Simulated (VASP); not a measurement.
# RuBrF in VASP: single point with HSE06

Aim: the single point of RuBrF with HSE06.

Program: VASP 6.6.1. These are calculated values, not measurements. Logs are shortened: lines on timing, memory, paths and dates and some standing lists are left out, and cuts for length are marked.

### Step 1. The cell of the first run

The cell holds a slab with vacuum, 3 atoms: a = 3.546 Å, b = 3.546 Å, c = 29.309 Å, α = 90.00°, β = 90.00°, γ = 120.00°.

### Step 2. Single point, HSE06

Input file POSCAR:

```
RuBrF
1.0
    3.5455365902      0.0000000000      0.0000000000
   -1.7727682951      3.0705247572      0.0000000000
    0.0000000000      0.0000000000     29.3088474904
Ru F Br
1 1 1
Direct
    0.0000000000      0.0000000000      0.3100824684
    0.3333333333      0.6666666667      0.3436555290
    0.6666666667      0.3333333333      0.2674855345
```

Input file INCAR.step1:

```
PREC = Accurate
ENCUT = 520
EDIFF = 1E-5
ISMEAR = 0
SIGMA = 0.01
LREAL = False
LASPH = True
NELM = 60
ALGO = Normal
ISIF = 2
LWAVE = True
LCHARG = False
LDIPOL = True
IDIPOL = 3
DIPOL = 0.5 0.5 0.307
NBANDS = 21
GGA = PE
```

Input file INCAR.step2:

```
PREC = Accurate
ENCUT = 520
EDIFF = 1E-6
ISMEAR = 0
SIGMA = 0.01
LREAL = False
LASPH = True
NELM = 60
ALGO = Normal
ISIF = 2
LWAVE = False
LCHARG = False
LDIPOL = True
IDIPOL = 3
DIPOL = 0.5 0.5 0.307
GGA = PE
LHFCALC = True
HFSCREEN = 0.2079
PRECFOCK = Normal
NBANDS = 21
ISTART = 1
```

Input file KPOINTS:

```
regular mesh
0
Gamma
  6 6 1
```

Potentials or basis: VASP PAW PBE potentials, release 64 (Ru_pv, F, Br).

On the command line:

```console
cat potpaw_PBE.64/Ru_pv/POTCAR potpaw_PBE.64/F/POTCAR potpaw_PBE.64/Br/POTCAR > POTCAR
cp INCAR.step1 INCAR
mpirun -np 1 vasp_std > vasp.out
cp INCAR.step2 INCAR
mpirun -np 1 vasp_std > vasp.out
```

OUTCAR:

```text
PREC = Accurate
   ENCUT = 520
   EDIFF = 1E-6
   ISMEAR = 0
   LREAL = False
   LASPH = True
   NELM = 60
   ISIF = 2
   GGA = PE
   LHFCALC = True
   HFSCREEN = 0.2079
   PRECFOCK = Normal
   ISTART = 1

 ion  position               nearest neighbor table
   1  0.000  0.000  0.310-   2 2.27   2 2.27   2 2.27   3 2.40   3 2.40   3 2.40
   2  0.333  0.667  0.344-   1 2.27   1 2.27   1 2.27
   3  0.667  0.333  0.267-   1 2.40   1 2.40   1 2.40

  LATTYP: Found a hexagonal cell.
 ALAT       =     3.5455365902
 C/A-ratio  =     8.2664067186

  Lattice vectors:

 A1 = (   3.5455365902,   0.0000000000,   0.0000000000)
 A2 = (  -1.7727682951,   3.0705247572,   0.0000000000)
 A3 = (   0.0000000000,   0.0000000000,  29.3088474904)

Analysis of symmetry for initial positions (statically):
=====================================================================
 Subroutine PRICEL returns:
 Original cell was already a primitive cell.

 Routine SETGRP: Setting up the symmetry group for a
 hexagonal supercell.

 Subroutine GETGRP returns: Found  6 space group operations
 (whereof  6 operations were pure point group operations)
 out of a pool of 24 trial point group operations.

The static configuration has the point symmetry C_3v.

Analysis of symmetry for dynamics (positions and initial velocities):
=====================================================================
 Subroutine PRICEL returns:
 Original cell was already a primitive cell.

 Routine SETGRP: Setting up the symmetry group for a
 hexagonal supercell.

 Subroutine GETGRP returns: Found  6 space group operations
 (whereof  6 operations were pure point group operations)
 out of a pool of 24 trial point group operations.

The dynamic configuration has the point symmetry C_3v.

 Subroutine INISYM returns: Found  6 space group operations
 (whereof  6 operations are pure point group operations),
 and found     1 'primitive' translations

----------------------------------------------------------------------------------------

                                     Primitive cell

  volume of cell :     319.0754

  direct lattice vectors                    reciprocal lattice vectors
     3.545536590  0.000000000  0.000000000     0.282044755  0.162838615  0.000000000
    -1.772768295  3.070524757  0.000000000     0.000000000  0.325677231  0.000000000
     0.000000000  0.000000000 29.308847490     0.000000000  0.000000000  0.034119390

  length of vectors
     3.545536590  3.545536590 29.308847490     0.325677231  0.325677231  0.034119390

  position of ions in fractional coordinates (direct lattice)
     0.000000000  0.000000000  0.310082468
     0.333333333  0.666666667  0.343655529
     0.666666667  0.333333333  0.267485534

  ion indices of the primitive-cell ions
   primitive index   ion index
                 1           1
                 2           2
                 3           3

----------------------------------------------------------------------------------------

 KPOINTS: regular mesh

Automatic generation of k-mesh.
 Grid dimensions read from file:
 generate k-points for:    6    6    1

 Generating k-lattice:

  Cartesian coordinates                     Fractional coordinates (reciprocal lattice)
     0.047007459  0.027139769  0.000000000     0.166666667  0.000000000  0.000000000
     0.000000000  0.054279538  0.000000000     0.000000000  0.166666667  0.000000000
     0.000000000  0.000000000  0.034119390     0.000000000  0.000000000  1.000000000

  Length of vectors
     0.054279538  0.054279538  0.034119390

  Shift w.r.t. Gamma in fractional coordinates (k-lattice)
     0.000000000  0.000000000  0.000000000

 Subroutine IBZKPT returns following result:
 ===========================================

 Found      7 irreducible k-points:

 Following reciprocal coordinates:
            Coordinates               Weight
  0.000000  0.000000  0.000000      1.000000
  0.166667 -0.000000  0.000000      6.000000
  0.333333  0.000000  0.000000      6.000000
  0.500000 -0.000000  0.000000      3.000000
  0.166667  0.166667  0.000000      6.000000
  0.333333  0.166667  0.000000     12.000000
  0.333333  0.333333  0.000000      2.000000
   k-points           NKPTS =      7   k-points in BZ     NKDIM =     36   number of bands    NBANDS=     21
   number of dos      NEDOS =    301   number of ions     NIONS =      3
   total plane-waves  NPLWV = 175616
   dimension x,y,z NGX =    28 NGY =   28 NGZ =  224
   dimension x,y,z NGXF=    56 NGYF=   56 NGZF=  448
   ions per type =               1   1   1
   NGX,Y,Z   is equivalent  to a cutoff of  13.13, 13.13, 12.71 a.u.
   NGXF,Y,Z  is equivalent  to a cutoff of  26.26, 26.26, 25.41 a.u.
 SYSTEM =  unknown system
   PREC   = accura    normal or accurate (medium, high low for compatibility)
   ISTART =      1    job   : 0-new  1-cont  2-samecut
   ICHARG =      0    charge: 1-file 2-atom 10-const
   ISPIN  =      1    spin polarized calculation?
   LNONCOLLINEAR =      F non collinear calculations
   LSORBIT =      F    spin-orbit coupling
   LASPH  =      T    aspherical Exc in radial PAW
   ENCUT  =  520.0 eV  38.22 Ry    6.18 a.u.   6.59  6.59 54.50*2*pi/ulx,y,z
   NELM   =     60;   NELMIN=  2; NELMDL=  0     # of ELM steps
   EDIFF  = 0.1E-05   stopping-criterion for ELM
   LREAL  =      F    real-space projection
   EDIFFG = 0.1E-04   stopping-criterion for IOM
   NSW    =      0    number of steps for IOM
   IBRION =     -1    ionic relax: 0-MD 1-quasi-New 2-CG
   NFREE  =      0    steps in history (QN), initial steepest desc. (CG)
   ISIF   =      2    stress and relaxation
   ISYM   =      3    0-nonsym 1-usesym 2-fastsym
   POTIM  = 0.5000    time-step for ionic-motion
   TEBEG  =    0.0;   TEEND  =   0.0 temperature during run
   PSTRESS=    0.0 pullay stress
   NELECT =      28.0000    total number of electrons
   NUPDOWN=      -1.0000    fix difference up-down
   EMIN   =  10.00;   EMAX   =-10.00  energy-range for DOS
   EFERMI =   0.00;   METHOD = LEGACY
   ISMEAR =     0;   SIGMA  =   0.01  broadening in eV -4-tet -1-fermi 0-gaus
   EFERMI_NEDOS =   21; number of points for ismear=-14 and -15
   IALGO  =     38    algorithm
   IMIX   =      1    mixing-type and parameters
     AMIX     =   0.40;   BMIX     =  1.00
     AMIX_MAG =   1.60;   BMIX_MAG =  1.00
  volume/ion in A,a.u.               =     106.36       717.74
  Fermi-wavevector in a.u.,A,eV,Ry     =   0.727495  1.374765  7.200860  0.529248
  Thomas-Fermi vector in A             =   1.818732
   LORBIT       =      0    0 simple, 1 ext, 2 COOP (PROOUT), +10 PAW based schemes
   GGA     = PE    functional components
   LHFCALC =     T    Hartree Fock is set to
   PRECFOCK=normal    Normal, Fast or Accurate (Low or Medium for compatibility)
   ENCUT4O =  -1.0   cutoff for four orbital integrals eV
   NKREDX  =     1    reduce k-point grid by
   NKREDY  =     1    reduce k-point grid by
   NKREDZ  =     1    reduce k-point grid by
   AEXX    =    0.2500 exact exchange contribution
   HFSCREEN=    0.2079 screening length (either q_TF or 0.3 A-1)
   HFSCREENC=   0.2079 screening length for correlation (either q_TF or 0.3 A-1)
   ENCUTFOCK=  -1.0 apply spherical cutoff to Coloumb kernel
   IVDW    =     0    specifies the selected vdW correction
   LEPSILON=     F    determine dielectric tensor
   LRPA    =     F    only Hartree local field effects (RPA)
 non-spin polarized calculation
 Gauss-broadening in eV      SIGMA  =   0.01
  energy-cutoff  :      520.00
  volume of cell :      319.08
 maximum number of plane-waves:      8725
 NGX is ok and might be reduce to    28
  NGX = 20; NGY = 20; NGZ =168

 number of electron      27.9999995 magnetization

 dipolmoment           0.000000      0.000000      0.120421 electrons x Angstroem

 Free energy of the ion-electron system (eV)
  ---------------------------------------------------
  ext. energy  EPLUGINS =         0.00000000
  ---------------------------------------------------
  free energy    TOTEN  =       -18.76930385 eV

  energy without entropy =      -18.76930385  energy(sigma->0) =      -18.76930385

 E-fermi :  -4.6149     XC(G=0):  -1.6886

 val. band max:       -4.7051899905   @ k =   0.0000   0.0000   0.0000
 cond. band min:      -1.8900368554   @ k =   0.3333   0.3333   0.0000
 fundamental gap:      2.8151531351
 Fermi energy:        -4.6148732995

 k-point     1 :       0.0000    0.0000    0.0000
  band No.  band energies     occupation
      1     -48.9212      2.00000
      2     -48.9212      2.00000
      3     -48.7863      2.00000
      4     -29.7516      2.00000
      5     -22.5754      2.00000
      6     -11.1584      2.00000
[... 13 lines left out ...]
     20       1.8269      0.00000
     21       2.4014      0.00000

 k-point     2 :       0.1667   -0.0000    0.0000
  band No.  band energies     occupation
      1     -48.9370      2.00000
      2     -48.9244      2.00000
      3     -48.7828      2.00000
      4     -29.7280      2.00000
      5     -22.4495      2.00000
      6     -11.0942      2.00000
[... 13 lines left out ...]
     20       2.3294      0.00000
     21       2.9732      0.00000

 k-point     3 :       0.3333    0.0000    0.0000
  band No.  band energies     occupation
      1     -48.9684      2.00000
      2     -48.9308      2.00000
      3     -48.7757      2.00000
      4     -29.6850      2.00000
      5     -22.1661      2.00000
      6     -11.3394      2.00000
[... 13 lines left out ...]
     20       3.3926      0.00000
     21       3.8337      0.00000

 k-point     4 :       0.5000   -0.0000    0.0000
  band No.  band energies     occupation
      1     -48.9840      2.00000
      2     -48.9340      2.00000
      3     -48.7722      2.00000
      4     -29.6654      2.00000
      5     -22.0056      2.00000
      6     -11.8470      2.00000
[... 13 lines left out ...]
     20       4.6558      0.00000
     21       4.9608      0.00000

 k-point     5 :       0.1667    0.1667    0.0000
  band No.  band energies     occupation
      1     -48.9574      2.00000
      2     -48.9324      2.00000
      3     -48.7775      2.00000
      4     -29.6953      2.00000
      5     -22.2418      2.00000
      6     -10.9820      2.00000
[... 13 lines left out ...]
     20       3.1297      0.00000
     21       3.8937      0.00000

 k-point     6 :       0.3333    0.1667    0.0000
  band No.  band energies     occupation
      1     -48.9755      2.00000
      2     -48.9425      2.00000
      3     -48.7722      2.00000
      4     -29.6655      2.00000
      5     -22.0077      2.00000
      6     -11.4872      2.00000
[... 13 lines left out ...]
     20       4.5694      0.00000
     21       4.8435      0.00000

 k-point     7 :       0.3333    0.3333    0.0000
  band No.  band energies     occupation
      1     -48.9645      2.00000
      2     -48.9629      2.00000
      3     -48.7705      2.00000
      4     -29.6562      2.00000
      5     -21.9248      2.00000
      6     -11.1691      2.00000
[... 13 lines left out ...]
     20       5.5540      0.00000
     21       6.1158      0.00000

------------------------ aborting loop because EDIFF is reached ----------------------------------------

 vacuum level on the upper side and lower side of the slab       (xc-potential included)         0.984        -0.981

  FORCE on cell =-STRESS in cart. coord.  units (eV):
  Direction    XX          YY          ZZ          XY          YZ          ZX
  --------------------------------------------------------------------------------------
  -------------------------------------------------------------------------------------
  Total       -0.0849832     -0.0849832      0.2071534      0.0000000      0.0000000      0.0000000
  in kB       -0.4267274     -0.4267274      1.0401821      0.0000000      0.0000000      0.0000000
  external PRESSURE =       0.0622424 kB  Pullay stress =       0.0000000 kB

 VOLUME and BASIS-vectors are now :
 -----------------------------------------------------------------------------
  energy-cutoff  :      520.00
  volume of cell :      319.08
      direct lattice vectors                 reciprocal lattice vectors
     3.545536590  0.000000000  0.000000000     0.282044755  0.162838615  0.000000000
    -1.772768295  3.070524757  0.000000000     0.000000000  0.325677231  0.000000000
     0.000000000  0.000000000 29.308847490     0.000000000  0.000000000  0.034119390

 POSITION                                       TOTAL-FORCE (eV/Angst)
 -----------------------------------------------------------------------------------
      0.00000      0.00000      9.08816         0.000000     -0.000000      0.495174
     -0.00000      2.04702     10.07215         0.000000     -0.000000     -0.157361
      1.77277      1.02351      7.83969        -0.000000      0.000000     -0.337813
 -----------------------------------------------------------------------------------
    total drift:                               -0.000001      0.000000     -0.000470

  FREE ENERGIE OF THE ION-ELECTRON SYSTEM (eV)
  ---------------------------------------------------
  free  energy   TOTEN  =       -18.7693038489 eV

  energy  without entropy=      -18.7693038489  energy(sigma->0) =      -18.76930385

 vacuum level on the upper side and lower side of the slab         2.628         0.626
```

Run time: 25 min. Hardware: 1 thread of Intel Xeon Platinum 8375C at 2.90GHz (Ice Lake), shared host; peak memory 0.6 GiB.

Results:

* Free energy: -18.7693 eV
* Largest force: 0.495 eV/Å
* Band gap on the k mesh: 2.82 eV (least direct gap 2.95 eV)

Forces in eV/Å, atoms in the order of the input:
```
Ru   0.000  0.000  0.495
F    0.000  0.000 -0.157
Br   0.000  0.000 -0.338
```

Levels at points of the mesh, in eV from the valence-band top:
```csv
k point,band 11,band 12,band 13,band 14,band 15,band 16,band 17,band 18
"(0.00, 0.00, 0.00)",-3.46,-1.06,-1.06,0.00,4.00,4.00,4.68,5.56
"(0.50, 0.00, 0.00)",-4.10,-0.91,-0.38,-0.28,3.37,3.87,7.09,7.56
```

Caveat: the PAW data sets were made with another functional, which shifts forces and pressure a little.
